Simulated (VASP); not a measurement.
Here is a VASP 6.6.1 calculation.

Contents of INCAR:

```
PREC = Accurate
ENCUT = 600
EDIFF = 1E-6
ISMEAR = 0
SIGMA = 0.2
LREAL = False
LASPH = True
NELM = 120
ALGO = Normal
ISIF = 2
LWAVE = False
LCHARG = False
GGA = PE
NBANDS = 14
GGA_COMPAT = False
```

The input KPOINTS:

```
regular mesh
0
Gamma
  6 6 6
```

POSCAR

```
Be3Cl
1.0
    0.0000000000      2.9455726100      2.9455726100
    2.9455726100      0.0000000000      2.9455726100
    2.9455726100      2.9455726100      0.0000000000
Be Cl
3 1
Direct
    0.2500000000      0.2500000000      0.2500000000
    0.7500000000      0.7500000000      0.7500000000
    0.0000000000      0.0000000000      0.0000000000
    0.5000000000      0.5000000000      0.5000000000
```

Potentials or basis: VASP PAW PBE potentials, release 64 (Be, Cl).

Run with:

```sh
$ cat potpaw_PBE.64/Be/POTCAR potpaw_PBE.64/Cl/POTCAR > POTCAR
$ mpirun -np 1 vasp_std > vasp.out
```

Task: Estimate the band gap on the k mesh.

Result: Zero (an odd number of electrons rules out a gap without spin polarisation).

Task: Predict the pressure.

Result: -0.2 GPa.

Run time: the PBE single point behind this (4 atoms in its input) needed 14 s on one MPI rank of Intel Xeon 8481C. The host was shared, so the time is rough.
